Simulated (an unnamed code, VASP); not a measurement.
**One calculation of Ba2HfC2, two programs**

File INCAR:

```
SYSTEM = Ba2HfC2
PREC = Accurate
ENCUT = 520
EDIFF = 1E-7
ISMEAR = 0
SIGMA = 0.1
LREAL = .FALSE.
LASPH = .TRUE.
NELM = 80
ALGO = Normal
ISIF = 2
LWAVE = .FALSE.
LCHARG = .FALSE.
GGA = PE
NBANDS = 49
```

Contents of KPOINTS:

```
regular mesh
0
G
  4 4 2
  0 0 0
```

File POSCAR:

```
Ba2HfC2
1.0
    4.4008076100      0.0000000000      0.0000000000
    0.0000000000      4.4008076100      0.0000000000
    0.0000000000      0.0000000000     12.8790220800
Ba Hf C
4 2 4
Direct
    0.0000000000      0.0000000000      0.6758665500
    0.5000000000      0.5000000000      0.1339907400
    0.0000000000      0.0000000000      0.3241334500
    0.5000000000      0.5000000000      0.8660092600
    0.0000000000      0.0000000000      0.0000000000
    0.5000000000      0.5000000000      0.5000000000
    0.0000000000      0.0000000000      0.8482021100
    0.5000000000      0.5000000000      0.3331162500
    0.0000000000      0.0000000000      0.1517978900
    0.5000000000      0.5000000000      0.6668837500
```

Input for the unnamed code:

```yaml
crystal:
  lattice:
    - [4.40080761, 0.0, 0.0]
    - [0.0, 4.40080761, 0.0]
    - [0.0, 0.0, 12.87902208]
  atoms:
    - { symbol: Ba, position: [0.0, 0.0, 0.67586655] }
    - { symbol: Ba, position: [0.5, 0.5, 0.13399074] }
    - { symbol: Ba, position: [0.0, 0.0, 0.32413345] }
    - { symbol: Ba, position: [0.5, 0.5, 0.86600926] }
    - { symbol: Hf, position: [0.0, 0.0, 0.0] }
    - { symbol: Hf, position: [0.5, 0.5, 0.5] }
    - { symbol: C, position: [0.0, 0.0, 0.84820211] }
    - { symbol: C, position: [0.5, 0.5, 0.33311625] }
    - { symbol: C, position: [0.0, 0.0, 0.15179789] }
    - { symbol: C, position: [0.5, 0.5, 0.66688375] }
basis:
  ecutwfc: 420
kpoints:
  mp_grid: { grid: [4, 4, 2] }
hamiltonian:
  xc: pbe
scf:
  occupations: { method: gaussian, width: 0.1 }
  lower_state_search: "off"
output:
  forces: true
  stress: true
  eigenvalues: true
```

Alike in both runs: task single point; functional PBE; k mesh 4 × 4 × 2; occupations gaussian, width 0.1 eV; no spin polarisation.

|  | VASP | unnamed code |
| --- | --- | --- |
| version | VASP 6.6.1 | unnamed code |
| potentials or method | VASP PAW PBE potentials, release 64 (Ba_sv, Hf_pv, C) | scalar-relativistic, plane waves, PAW |
| plane-wave cutoff (eV) | 520 | 420 |
| valence electrons in the cell | 76 | 108 |

|  | VASP | unnamed code | unnamed code less VASP |
| --- | --- | --- | --- |
| gap on the k mesh at the Fermi level (eV) | none | none | - |
| pressure (GPa) | 6.5 | 5.3 | -1.20 |
| traceless stress, the component that is largest in VASP (GPa) | 7.60 | 6.14 | -1.457 |
| rms of the force components (eV/Å) | 1.353 | 1.187 | -0.1656 |

Atom by atom the forces differ by 0.191 eV/Å (rms over components). A gap of «none» marks a metal or a gap that the smearing closes. VASP's potentials hold 76 valence electrons a cell and the unnamed code's 108, so a difference there can come from the potentials and not from the codes.

Neither program's run includes spin-orbit coupling.

Run times:

|  | unnamed code | VASP |
| --- | --- | --- |
| wall time | 27 s | not given |
| run on | 1 thread | 1 core |
| processor | Intel Xeon at 2.5 GHz (Skylake/Cascade Lake) | Intel Xeon 6975P-C (Granite Rapids) |
| launch command | `dft run input.yaml --threads 1 --pin off --max-ram 2560MiB --backend cpu --events-out ev --progress --plain --runs-dir out` | `mpirun -np 1 vasp_std > vasp.out` |

Each time is that of a single run on a host shared with other jobs, which can slow it. A run may also have computed things that aren't shown. The unnamed code was a development build. These times show the scale of the cost.
